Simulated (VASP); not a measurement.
Here is a VASP 6.6.1 calculation.

File INCAR:

```
SYSTEM = Cs7Sn8MoI24
PREC = Accurate
ENCUT = 400
EDIFF = 1E-6
ISMEAR = -1
SIGMA = 0.05
LREAL = Auto
LASPH = .TRUE.
NELM = 120
ALGO = Normal
ISIF = 2
LWAVE = .FALSE.
LCHARG = .FALSE.
GGA = PS
NELECT = 356.0
ISYM = 0
NBANDS = 204
GGA_COMPAT = .FALSE.
```

File KPOINTS:

```
Automatic mesh
0
Gamma
  1 1 1
  0.25 0.25 0.25
```

Contents of POSCAR:

```
Cs7Sn8MoI24
1.0
   12.3144620000      0.0000000000      0.0000000000
    0.0000000000     12.3144620000      0.0000000000
    0.0000000000      0.0000000000     12.3144620000
Cs Mo Sn I
7 1 8 24
Direct
    0.9622570000      0.9876490000      0.9918740000
    0.9930750000      0.9890180000      0.4695290000
    0.9785130000      0.5187520000      0.0169480000
    0.9885320000      0.5320440000      0.4621880000
    0.5065680000      0.9877250000      0.0104170000
    0.5267120000      0.9740230000      0.4826800000
    0.5113200000      0.5346300000      0.0271340000
    0.3403150000      0.3575290000      0.6753930000
    0.2632860000      0.2677860000      0.2442340000
    0.2320340000      0.2161130000      0.7759590000
    0.2556410000      0.7648710000      0.2453650000
    0.2609840000      0.7569720000      0.7409170000
    0.7579600000      0.2602840000      0.2440030000
    0.7623350000      0.2653580000      0.7377430000
    0.7533000000      0.7587650000      0.2434400000
    0.7549760000      0.7583020000      0.7412680000
    0.2181800000      0.1949380000      0.0052040000
    0.2626100000      0.2644710000      0.5006340000
    0.2596760000      0.7678460000      0.9905350000
    0.2419820000      0.7397990000      0.4915600000
    0.7726500000      0.2638730000      0.9898510000
    0.7371430000      0.2392480000      0.4925410000
    0.7492420000      0.7480150000      0.9923230000
    0.7659800000      0.7655610000      0.4917650000
    0.0072890000      0.2603780000      0.2763380000
    0.0045130000      0.1823200000      0.7359060000
    0.0038170000      0.7650770000      0.2326640000
    0.0081630000      0.7867860000      0.7456970000
    0.5051960000      0.2579660000      0.2040930000
    0.5106200000      0.2946940000      0.7877650000
    0.5040840000      0.7618410000      0.2442340000
    0.5070000000      0.7156160000      0.7415430000
    0.2626880000      0.0113420000      0.2823010000
    0.3158480000      0.0026910000      0.7309620000
    0.2436720000      0.5090180000      0.2084330000
    0.2233120000      0.5063080000      0.7707010000
    0.7528490000      0.0083150000      0.2339950000
    0.7141190000      0.0025680000      0.7547980000
    0.7568610000      0.5085720000      0.2445610000
    0.8183860000      0.5008310000      0.7331760000
```

Potentials or basis: VASP PAW PBE potentials, release 64 (Cs_sv, Mo_sv, Sn_d, I).

Run with:

```console
$ cat potpaw_PBE.64/Cs_sv/POTCAR potpaw_PBE.64/Mo_sv/POTCAR potpaw_PBE.64/Sn_d/POTCAR potpaw_PBE.64/I/POTCAR > POTCAR
$ mpirun -np 1 vasp_std > vasp.out
```

Task: Estimate the largest force.

Result: 0.122 eV/Å.

Forces in eV/Å, atoms in the order of the input:
```
Cs   0.002  0.004  0.005
Cs   0.008  0.006 -0.002
Cs   0.005  0.000 -0.002
Cs   0.005  0.001  0.001
Cs   0.002  0.001  0.005
Cs   0.003  0.004 -0.007
Cs  -0.001 -0.008 -0.003
Mo   0.005  0.084  0.088
Sn   0.002 -0.004  0.021
Sn  -0.022  0.002  0.028
Sn  -0.008 -0.007 -0.016
Sn  -0.007 -0.011  0.004
Sn  -0.005 -0.002 -0.005
Sn  -0.012  0.010  0.000
Sn   0.002 -0.011  0.003
Sn   0.006 -0.008 -0.001
I   -0.012 -0.016 -0.040
I   -0.006 -0.020 -0.076
I    0.008  0.022  0.002
I   -0.003 -0.007  0.008
I    0.009  0.002  0.008
I   -0.002 -0.007  0.006
I    0.002  0.004 -0.011
I   -0.003 -0.002  0.007
I    0.006  0.004 -0.012
I    0.052 -0.037 -0.026
I    0.000 -0.006  0.001
I    0.005 -0.017  0.004
I   -0.014  0.008  0.011
I    0.015 -0.039 -0.016
I    0.004  0.008  0.006
I    0.006  0.005 -0.004
I    0.008  0.015 -0.005
I   -0.018  0.012  0.004
I    0.002 -0.008  0.022
I   -0.038 -0.008 -0.028
I   -0.014 -0.001  0.008
I    0.000  0.006  0.006
I    0.000  0.006  0.000
I    0.009  0.016  0.009
```

Caveat: the cell carries a net charge on a neutralising background, which shifts energy and pressure; the PAW data sets were made with another functional, which shifts forces and pressure a little.

The PBEsol single point behind this (40 atoms in its input) needed 18 min (wall time) on one MPI rank of Intel Xeon 6975P-C (Granite Rapids). The host was shared with other jobs, which can slow a run.
